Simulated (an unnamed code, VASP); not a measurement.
**One calculation of Zr7SnO16, two programs**

The input INCAR:

```
ALGO = Normal ; EDIFF = 1E-7
ENCUT = 520 ; GGA = PS
ISIF = 2 ; ISMEAR = 0
KPAR = 4 ; LASPH = T
LCHARG = F ; LREAL = Auto
LWAVE = F ; NBANDS = 115
NELM = 80 ; PREC = Accurate
SIGMA = 0.02
```

Contents of KPOINTS:

```
k-points
0
Gamma
  4 6 6
```

The input POSCAR:

```
Zr7SnO16
1.0
   10.2799014790     -0.0711088510      0.0637848138
   -0.0359485516      5.1751151822     -0.0178566409
   -0.8514687222     -0.0119228310      5.2726910072
Sn Zr O
1 7 16
Direct
    0.1301445916      0.4731621737      0.6934644177
    0.6370305551      0.4590733709      0.7085022585
    0.3610643016      0.9552099871      0.7962236443
    0.8629856583      0.9678629662      0.7852952717
    0.3634295510      0.5333829277      0.2934820247
    0.8582247534      0.5481878123      0.2800176576
    0.1376944169      0.0444630849      0.2155427234
    0.6374455982      0.0414689250      0.2082148492
    0.2251827734      0.7150942691      0.9753131393
    0.7250713026      0.7480751553      0.9716884740
    0.2703288043      0.2527984862      0.5464969691
    0.7751168340      0.2480412141      0.5198485703
    0.2874436217      0.2219782819      0.0595662560
    0.7745441617      0.2597832570      0.0188334984
    0.2258841666      0.7618317359      0.4770885071
    0.7256388535      0.7597972622      0.4724247828
    0.0300710906      0.3304579412      0.3450254094
    0.5335510934      0.3211094200      0.3551418349
    0.4688275150      0.8156146307      0.1467137464
    0.9665178144      0.8282068446      0.1374420743
    0.4681959041      0.6751140860      0.6480716936
    0.9637426124      0.6847536046      0.6381891688
    0.0391416562      0.1803634552      0.8539117836
    0.5327223699      0.1741691082      0.8535012449
```

Input for the unnamed code:

```yaml
crystal:
  lattice:
    - [10.279901479, -0.071108851, 0.0637848138]
    - [-0.0359485516, 5.1751151822, -0.0178566409]
    - [-0.8514687222, -0.011922831, 5.2726910072]
  atoms:
    - { symbol: Sn, position: [0.1301445916, 0.4731621737, 0.6934644177] }
    - { symbol: Zr, position: [0.6370305551, 0.4590733709, 0.7085022585] }
    - { symbol: Zr, position: [0.3610643016, 0.9552099871, 0.7962236443] }
    - { symbol: Zr, position: [0.8629856583, 0.9678629662, 0.7852952717] }
    - { symbol: Zr, position: [0.363429551, 0.5333829277, 0.2934820247] }
    - { symbol: Zr, position: [0.8582247534, 0.5481878123, 0.2800176576] }
    - { symbol: Zr, position: [0.1376944169, 0.0444630849, 0.2155427234] }
    - { symbol: Zr, position: [0.6374455982, 0.041468925, 0.2082148492] }
    - { symbol: O, position: [0.2251827734, 0.7150942691, 0.9753131393] }
    - { symbol: O, position: [0.7250713026, 0.7480751553, 0.971688474] }
    - { symbol: O, position: [0.2703288043, 0.2527984862, 0.5464969691] }
    - { symbol: O, position: [0.775116834, 0.2480412141, 0.5198485703] }
    - { symbol: O, position: [0.2874436217, 0.2219782819, 0.059566256] }
    - { symbol: O, position: [0.7745441617, 0.259783257, 0.0188334984] }
    - { symbol: O, position: [0.2258841666, 0.7618317359, 0.4770885071] }
    - { symbol: O, position: [0.7256388535, 0.7597972622, 0.4724247828] }
    - { symbol: O, position: [0.0300710906, 0.3304579412, 0.3450254094] }
    - { symbol: O, position: [0.5335510934, 0.32110942, 0.3551418349] }
    - { symbol: O, position: [0.468827515, 0.8156146307, 0.1467137464] }
    - { symbol: O, position: [0.9665178144, 0.8282068446, 0.1374420743] }
    - { symbol: O, position: [0.4681959041, 0.675114086, 0.6480716936] }
    - { symbol: O, position: [0.9637426124, 0.6847536046, 0.6381891688] }
    - { symbol: O, position: [0.0391416562, 0.1803634552, 0.8539117836] }
    - { symbol: O, position: [0.5327223699, 0.1741691082, 0.8535012449] }
basis:
  ecutwfc: 600.0
kpoints:
  mp_grid: { grid: [4, 6, 6] }
hamiltonian:
  xc: pbesol
  pseudopotentials: { kind: paw, paw: { folder: soft_1 } }
scf:
  occupations: { method: gaussian, width: 0.02 }
output:
  forces: true
  stress: true
  eigenvalues: true
```

Alike in both runs: task single point; functional PBEsol; k mesh 4 × 6 × 6; occupations gaussian, width 0.02 eV; no spin polarisation.

|  | VASP | unnamed code |
| --- | --- | --- |
| version | VASP 6.6.1 | unnamed code |
| potentials or method | VASP PAW PBE potentials, release 64 (Sn_d, Zr_sv, O) | scalar-relativistic, plane waves, PAW |
| plane-wave cutoff (eV) | 520 | 600 |
| valence electrons in the cell | 194 | 194 |

The unnamed code gave:

```
gap on the k mesh at the Fermi level (eV)                     : 3.19
least direct gap on the mesh (eV)                             : 3.19
pressure (GPa)                                                : 0.0
traceless stress, the component that is largest in VASP (GPa) : 0.00
rms of the force components (eV/Å)                            : 0.001
```

**Question.** Estimate VASP's values.

**Answer.** gap on the k mesh at the Fermi level (eV): 3.18; least direct gap on the mesh (eV): 3.18; pressure (GPa): 0.5; traceless stress, the component that is largest in VASP (GPa): -0.06; rms of the force components (eV/Å): 0.014.

VASP's potentials were made for PBE, not for PBEsol, and the unnamed code warns of the same on its side. Atom by atom the forces differ by 0.014 eV/Å (rms over components).

Time and hardware:

|  | unnamed code | VASP |
| --- | --- | --- |
| wall time | 25 s | not given |
| run on | 8 threads | 4 cores (one MPI rank each) |
| processor | AMD EPYC 9R45 (Zen 5) | AMD EPYC 9R45 (Zen 5) |
| launch command | `dft run input.yaml --threads 8 --pin off --max-ram 24576MiB --backend cpu --events-out ev --progress --plain --runs-dir out` | `mpirun -np 4 vasp_std > vasp.out` |

Each run was timed once on a host shared with other jobs, which can slow it. A time includes anything else that the run computed. The unnamed code was a development build. These times show the scale of the cost.
